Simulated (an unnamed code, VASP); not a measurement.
## One calculation of GaMo, two programs

Contents of INCAR:

```
  PREC = Accurate
  ENCUT = 600
  EDIFF = 1E-6
  ISMEAR = 0
  SIGMA = 0.1
  LREAL = False
  LASPH = True
  NELM = 100
  ALGO = Fast
  ISIF = 3
  LWAVE = False
  LCHARG = False
  GGA = PE
  IBRION = 2
  NSW = 100
  EDIFFG = -0.01
```

KPOINTS

```
Automatic mesh
0
Gamma
  8 14 8
```

POSCAR

```
GaMo
1.0
    4.6050363730      0.0000000000      0.0000000000
    0.0000000000      2.7376252905      0.0000000000
    0.0000000000      0.0000000000      4.8630937556
Ga Mo
2 2
Direct
    0.7500000000      0.0000000000      0.6638770093
    0.2500000000      0.0000000000      0.3361229907
    0.7500000000      0.5000000000      0.1574136978
    0.2500000000      0.5000000000      0.8425863022
```

Input for the unnamed code:

```yaml
crystal:
  lattice:
    - [4.605036373, 0.0, 0.0]
    - [0.0, 2.7376252905, 0.0]
    - [0.0, 0.0, 4.8630937556]
  atoms:
    - { symbol: Ga, position: [0.75, 0.0, 0.6638770093] }
    - { symbol: Ga, position: [0.25, 0.0, 0.3361229907] }
    - { symbol: Mo, position: [0.75, 0.5, 0.1574136978] }
    - { symbol: Mo, position: [0.25, 0.5, 0.8425863022] }
basis:
  ecutwfc: 420
kpoints:
  mp_grid: { grid: [8, 14, 8] }
hamiltonian:
  xc: pbe
scf:
  occupations: { method: gaussian, width: 0.1 }
output:
  forces: true
  stress: true
  eigenvalues: true
relax:
  adjacent_minimum: "off"
  f_tol: 0.01
  max_steps: 80
  cell: { stress_tol: 0.05 }
```

Alike in both runs: task relaxation of cell and atoms; functional PBE; k mesh 8 × 14 × 8; occupations gaussian, width 0.1 eV; no spin polarisation.

|  | VASP | unnamed code |
| --- | --- | --- |
| version | VASP 6.6.1 | unnamed code |
| potentials or method | VASP PAW PBE potentials, release 64 (Ga_d, Mo_sv) | scalar-relativistic, plane waves, PAW |
| plane-wave cutoff (eV) | 600 | 420 |
| valence electrons in the cell | 54 | 54 |

The unnamed code gave:

- gap on the k mesh at the Fermi level, each at its own relaxed structure (eV): none
- relaxed volume (Å³/atom): 15.33
- relaxed length of the cell vector where the two differ most in proportion (Å): 4.876

What did VASP give for the same quantities?

gap on the k mesh at the Fermi level, each at its own relaxed structure (eV): none; relaxed volume (Å³/atom): 15.36; relaxed length of the cell vector where the two differ most in proportion (Å): 4.880.

A gap of «none» marks a metal or a gap that the smearing closes.

Cost of the runs:

|  | unnamed code | VASP |
| --- | --- | --- |
| wall time | 202 s | not given |
| run on | 1 thread | 1 core |
| processor | Intel Xeon at 2.5 GHz (Skylake/Cascade Lake) | Intel Xeon 8259CL |
| launch command | `dft run input.yaml --threads 1 --pin off --max-ram 2560MiB --backend cpu --events-out ev --progress --plain --runs-dir out` | `mpirun -np 1 vasp_std > vasp.out` |

Each run was timed once on a shared host, so it is rough. The unnamed code's time covers its whole relaxation, of 5 steps. The unnamed code was a development build.
